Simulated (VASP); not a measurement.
Set up this calculation in VASP 6.6.1, as the native input.

- Task: single point
- Functional: LDA
- Potentials or basis: VASP PAW LDA potentials, release 64 (Zr_sv, H, C)
- Cutoff: 600 eV
- k mesh: 8 × 8 × 4
- Occupations: fermi-dirac, width 0.02 eV
- Spin: no spin polarisation
- Dipole correction: no
- Further INCAR settings: ALGO = Normal; EDIFF = 1e-06; NBANDS = 22

The structure of Zr2HC lies in POSCAR:

```
Zr2HC
1.0
    3.3419110000      0.0000000000      0.0000000000
   -1.6709560000      2.8941800000      0.0000000000
    0.0000000000      0.0000000000      5.4651050000
Zr H C
2 1 1
Direct
    0.0000000000      0.0000000000      0.7657670000
    0.3333333333      0.6666666667      0.2347300000
    0.0000000000      0.0000000000      0.3876800000
    0.6666666667      0.3333333333      0.9958210000
```

One way to write it, as run:

INCAR

```
PREC = Accurate
ENCUT = 600
EDIFF = 1E-6
ISMEAR = -1
SIGMA = 0.02
LREAL = False
LASPH = True
NELM = 120
ALGO = Normal
ISIF = 2
LWAVE = False
LCHARG = False
NBANDS = 22
GGA_COMPAT = False
```

KPOINTS

```
Automatic mesh
0
Gamma
  8 8 4
```

Potentials or basis: VASP PAW LDA potentials, release 64 (Zr_sv, H, C).

Command:

```console
$ cat potpaw_LDA.64/Zr_sv/POTCAR potpaw_LDA.64/H/POTCAR potpaw_LDA.64/C/POTCAR > POTCAR
$ mpirun -np 1 vasp_std > vasp.out
```

It gave:

| Property | Result |
| --- | --- |
| Pressure | -6.7 GPa |
| Largest force | 0.379 eV/Å |
| Band gap on the k mesh | zero (an odd number of electrons rules out a gap without spin polarisation) |

Caveat: the cell stands under tension; an odd number of electrons without spin polarisation forces a metal; a magnetic or distorted state may lie lower.

Run time: 39 s on 1 thread of Intel(R) Xeon(R) Processor (Emerald Rapids), with other jobs on the host, peak memory 0.19 GiB.
